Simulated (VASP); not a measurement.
# W4S in VASP: a series of runs, part 2 of 2

VASP 6.6.1.

## (3) Relaxation of the atoms, PBE

Contents of INCAR:

```
ALGO = Fast ; DIPOL = 0.5 0.5 0.356
EDIFF = 1E-6 ; EDIFFG = -0.025
ENCUT = 520 ; GGA = PE
IBRION = 2 ; IDIPOL = 3
ISIF = 2 ; ISMEAR = 0
LASPH = True ; LCHARG = False
LDIPOL = True ; LREAL = False
LWAVE = False ; NELM = 60
NSW = 36 ; PREC = Accurate
SIGMA = 0.1
```

Contents of KPOINTS:

```
k-points
0
Gamma
  8 8 1
```

Contents of POSCAR:

```
W4S
1.0
    3.1836991688      0.0000000000      0.0000000000
    0.0000000000      3.1836991688      0.0000000000
    0.0000000000      0.0000000000     20.1425775749
W S
4 1
Selective dynamics
Direct
    0.5000000000      0.5000000000      0.1985843165  F F F
    0.0000000000      0.0000000000      0.2776134069  F F F
    0.5000000000      0.5000000000      0.3599451800  F F F
    0.0000000000      0.0000000000      0.4290700901  F F F
    0.1250000000      0.5000000000      0.5158074464  F F T
```

Potentials or basis: VASP PAW PBE potentials, release 64 (W_sv, S).

On the command line:

```
$ cat potpaw_PBE.64/W_sv/POTCAR potpaw_PBE.64/S/POTCAR > POTCAR
$ mpirun -np 1 vasp_std > vasp.out
```

OUTCAR:

```text
EDIFF = 1E-6
   EDIFFG = -0.025
   ENCUT = 520
   GGA = PE
   IBRION = 2
   ISIF = 2
   ISMEAR = 0
   LASPH = True
   LREAL = False
   NELM = 60
   NSW = 36
   PREC = Accurate

 ion  position               nearest neighbor table
   1  0.500  0.500  0.199-   2 2.76   2 2.76   2 2.76   2 2.76   3 3.25
   2  0.000  0.000  0.278-   1 2.76   1 2.76   1 2.76   1 2.76   3 2.80   3 2.80   3 2.80   3 2.80
                             4 3.05
   3  0.500  0.500  0.360-   4 2.65   4 2.65   4 2.65   4 2.65   2 2.80   2 2.80   2 2.80   2 2.80
                             1 3.25
   4  0.000  0.000  0.429-   5 2.40   5 2.40   3 2.65   3 2.65   3 2.65   3 2.65   2 3.05
   5  0.125  0.500  0.516-   4 2.40   4 2.40

  LATTYP: Found a simple tetragonal cell.
 ALAT       =     3.1836991688
 C/A-ratio  =     6.3267841925

  Lattice vectors:

 A1 = (   3.1836991688,   0.0000000000,   0.0000000000)
 A2 = (   0.0000000000,   3.1836991688,   0.0000000000)
 A3 = (   0.0000000000,   0.0000000000,  20.1425775749)

Analysis of symmetry for initial positions (statically):
=====================================================================
 Subroutine PRICEL returns:
 Original cell was already a primitive cell.

 Routine SETGRP: Setting up the symmetry group for a
 simple tetragonal supercell.

 Subroutine GETGRP returns: Found  2 space group operations
 (whereof  2 operations were pure point group operations)
 out of a pool of 16 trial point group operations.

The static configuration has the point symmetry C_1h.

Analysis of symmetry for dynamics (positions and initial velocities):
=====================================================================
 Subroutine PRICEL returns:
 Original cell was already a primitive cell.

 Routine SETGRP: Setting up the symmetry group for a
 simple tetragonal supercell.

 Subroutine GETGRP returns: Found  2 space group operations
 (whereof  2 operations were pure point group operations)
 out of a pool of 16 trial point group operations.

The dynamic configuration has the point symmetry C_1h.

Analysis of constrained symmetry for selective dynamics:
=====================================================================
 Subroutine PRICEL returns:
 Original cell was already a primitive cell.

 Routine SETGRP: Setting up the symmetry group for a
 simple tetragonal supercell.

 Subroutine GETGRP returns: Found  2 space group operations
 (whereof  2 operations were pure point group operations)
 out of a pool of 16 trial point group operations.

The constrained configuration has the point symmetry C_1h.

 Subroutine INISYM returns: Found  2 space group operations
 (whereof  2 operations are pure point group operations),
 and found     1 'primitive' translations

----------------------------------------------------------------------------------------

                                     Primitive cell

  volume of cell :     204.1640
[... 55 lines left out ...]
  0.250000  0.000000  0.000000      2.000000
  0.000000  0.250000  0.000000      2.000000
  0.375000  0.000000  0.000000      2.000000
[... 16 lines left out ...]
  0.500000  0.375000  0.000000      2.000000
 -0.375000  0.500000  0.000000      2.000000
   k-points           NKPTS =     25   k-points in BZ     NKDIM =     25   number of bands    NBANDS=     37
   number of dos      NEDOS =    301   number of ions     NIONS =      5
   total plane-waves  NPLWV =  86400
   dimension x,y,z NGX =    24 NGY =   24 NGZ =  150
   dimension x,y,z NGXF=    48 NGYF=   48 NGZF=  300
   ions per type =               4   1
   NGX,Y,Z   is equivalent  to a cutoff of  12.53, 12.53, 12.38 a.u.
   NGXF,Y,Z  is equivalent  to a cutoff of  25.06, 25.06, 24.76 a.u.
 SYSTEM =  unknown system
   PREC   = accura    normal or accurate (medium, high low for compatibility)
   ISTART =      0    job   : 0-new  1-cont  2-samecut
   ICHARG =      2    charge: 1-file 2-atom 10-const
   ISPIN  =      1    spin polarized calculation?
   LNONCOLLINEAR =      F non collinear calculations
   LSORBIT =      F    spin-orbit coupling
   LASPH  =      T    aspherical Exc in radial PAW
   ENCUT  =  520.0 eV  38.22 Ry    6.18 a.u.   5.92  5.92 37.45*2*pi/ulx,y,z
   NELM   =     60;   NELMIN=  2; NELMDL= -5     # of ELM steps
   EDIFF  = 0.1E-05   stopping-criterion for ELM
   LREAL  =      F    real-space projection
   EDIFFG = -.3E-01   stopping-criterion for IOM
   NSW    =     36    number of steps for IOM
   IBRION =      2    ionic relax: 0-MD 1-quasi-New 2-CG
   NFREE  =      1    steps in history (QN), initial steepest desc. (CG)
   ISIF   =      2    stress and relaxation
   ISYM   =      2    0-nonsym 1-usesym 2-fastsym
   POTIM  = 0.5000    time-step for ionic-motion
   TEBEG  =    0.0;   TEEND  =   0.0 temperature during run
   PSTRESS=    0.0 pullay stress
   NELECT =      62.0000    total number of electrons
   NUPDOWN=      -1.0000    fix difference up-down
   EMIN   =  10.00;   EMAX   =-10.00  energy-range for DOS
   EFERMI =   0.00;   METHOD = LEGACY
   ISMEAR =     0;   SIGMA  =   0.10  broadening in eV -4-tet -1-fermi 0-gaus
   EFERMI_NEDOS =   21; number of points for ismear=-14 and -15
   IALGO  =     68    algorithm
   IMIX   =      4    mixing-type and parameters
     AMIX     =   0.40;   BMIX     =  1.00
     AMIX_MAG =   1.60;   BMIX_MAG =  1.00
  volume/ion in A,a.u.               =      40.83       275.55
  Fermi-wavevector in a.u.,A,eV,Ry     =   1.100388  2.079431 16.474654  1.210853
  Thomas-Fermi vector in A             =   2.236798
   LORBIT       =      0    0 simple, 1 ext, 2 COOP (PROOUT), +10 PAW based schemes
   GGA     = PE    functional components
   LHFCALC =     F    Hartree Fock is set to
   AEXX    =    0.0000 exact exchange contribution
   IVDW    =     0    specifies the selected vdW correction
   LEPSILON=     F    determine dielectric tensor
   LRPA    =     F    only Hartree local field effects (RPA)
 conjugate gradient relaxation of ions
 non-spin polarized calculation
 RMM-DIIS sequential band-by-band and
 Gauss-broadening in eV      SIGMA  =   0.10
  energy-cutoff  :      520.00
  volume of cell :      204.16
 maximum number of plane-waves:      5576
   NGX = 11   NGY = 11   NGZ = 75

 dipolmoment           0.000000      0.000000     -0.058823 electrons x Angstroem

 number of electron      61.9999993 magnetization

 dipolmoment           0.000000      0.000000      0.075165 electrons x Angstroem

 Free energy of the ion-electron system (eV)
  ---------------------------------------------------
  ext. energy  EPLUGINS =         0.00000000
  ---------------------------------------------------
  free energy    TOTEN  =       -52.64656427 eV

  energy without entropy =      -52.62543097  energy(sigma->0) =      -52.63599762

 E-fermi :   1.1234     XC(G=0):  -6.1524

 val. band max:        1.0990274333   @ k =   0.5000   0.1250   0.0000
 cond. band min:       1.1721675786   @ k =  -0.1250   0.2500   0.0000
 fundamental gap:      0.0731401453
 Fermi energy:         1.1233859986

 k-point     1 :       0.0000    0.0000    0.0000
  band No.  band energies     occupation
      1     -72.8031      2.00000
      2     -72.7615      2.00000
      3     -72.6762      2.00000
      4     -72.5804      2.00000
      5     -37.2526      2.00000
      6     -37.2491      2.00000
[... 949 lines left out ...]
     36       3.7200      0.00000
     37       4.4711      0.00000

 [... further k-points ...]

------------------------ aborting loop because EDIFF is reached ----------------------------------------

 vacuum level on the upper side and lower side of the slab       (xc-potential included)         0.514        -0.812

  FORCE on cell =-STRESS in cart. coord.  units (eV):
  Direction    XX          YY          ZZ          XY          YZ          ZX
  --------------------------------------------------------------------------------------
  -------------------------------------------------------------------------------------
  Total       -1.7741532     -4.9963744     -0.3127546      0.0000000      0.0000000      0.0106264
  in kB      -13.9226724    -39.2090630     -2.4543423      0.0000000      0.0000000      0.0833905
  external PRESSURE =     -18.5286925 kB  Pullay stress =       0.0000000 kB

 VOLUME and BASIS-vectors are now :
 -----------------------------------------------------------------------------
  energy-cutoff  :      520.00
  volume of cell :      204.16
      direct lattice vectors                 reciprocal lattice vectors
     3.183699169  0.000000000  0.000000000     0.314100029  0.000000000  0.000000000
     0.000000000  3.183699169  0.000000000     0.000000000  0.314100029  0.000000000
     0.000000000  0.000000000 20.142577575     0.000000000  0.000000000  0.049646079

 POSITION                                       TOTAL-FORCE (eV/Angst)
 -----------------------------------------------------------------------------------
      1.59185      1.59185      4.00000         0.029463      0.000000      2.059888
      0.00000      0.00000      5.59185        -0.002811      0.000000     -1.968969
      1.59185      1.59185      7.25022        -0.299498      0.000000     -2.382536
      0.00000      0.00000      8.64258         0.431784      0.000000      2.303075
      0.39796      1.59185     10.38969        -0.158937      0.000000     -0.011458
 -----------------------------------------------------------------------------------
    total drift:                               -0.000025     -0.000000      0.000165

  FREE ENERGIE OF THE ION-ELECTRON SYSTEM (eV)
  ---------------------------------------------------
  free  energy   TOTEN  =       -52.6465642723 eV

  energy  without entropy=      -52.6254309704  energy(sigma->0) =      -52.63599762

 reached required accuracy - stopping structural energy minimisation

 vacuum level on the upper side and lower side of the slab         6.568         5.189
```

It took 4.2 min on 1 thread of Oxide Virtual Turin-like, shared host; peak memory 0.34 GiB.

What came out:

* Free energy: -52.6466 eV
* Band gap on the k mesh: zero (band 31 reaches 2.15 eV, above the bottom of band 32 at 0.96 eV)

Final structure:
```
W S
1.0
     3.18370    0.00000    0.00000
     0.00000    3.18370    0.00000
     0.00000    0.00000   20.14258
W S
4 1
Cartesian
  1.5918 1.5918 4.0000
  0.0000 0.0000 5.5918
  1.5918 1.5918 7.2502
  0.0000 0.0000 8.6426
  0.3980 1.5918 10.3897
```

Caveat: the relaxation stopped at its first step, so nothing moved; spin-orbit coupling is left out, which moves the levels of the heavy elements.
